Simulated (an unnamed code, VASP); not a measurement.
## Li4Sb4Rh in VASP and in the unnamed code

```
Li Sb Rh
1.0
     0.00000    0.00000    5.17310
     3.98579   -3.98579    2.58655
     3.98579    3.98579   -2.58655
Li Sb Rh
4 4 1
Direct
  0.21100 0.18400 0.60600
  0.39500 0.39400 0.18400
  0.78900 0.81600 0.39400
  0.60500 0.60600 0.81600
  0.29200 0.77400 0.35800
  0.06600 0.64200 0.77400
  0.70800 0.22600 0.64200
  0.93400 0.35800 0.22600
  0.00000 0.00000 0.00000
```

Alike in both runs: task single point; functional r2SCAN; k mesh 7 × 7 × 7; no spin polarisation.

|  | VASP | unnamed code |
| --- | --- | --- |
| version | VASP 6.6.1 | unnamed code |
| potentials or method | VASP PAW PBE potentials, release 64 (Li_sv, Sb, Rh_pv) | PAW plane waves |
| plane-wave cutoff (eV) | 520 | 500 |
| occupations | fermi-dirac, width 0.1 eV | fermi-dirac |
| valence electrons in the cell | 47 | 89 |

VASP gave:

```
rms of the force components (eV/Å) : 1.201
```

Task: What did the unnamed code give for the same quantities?

Result: rms of the force components (eV/Å): 1.200.

VASP's potentials were made for PBE, not for r2SCAN. Atom by atom the forces differ by 0.020 eV/Å (rms over components). VASP's potentials hold 47 valence electrons a cell and the unnamed code's 89, so a difference there can come from the potentials and not from the codes.

Spin-orbit coupling is off throughout. Noted on VASP's run: the cutoff is under 1.25 times that of the potentials, so the pressure is a little rough.
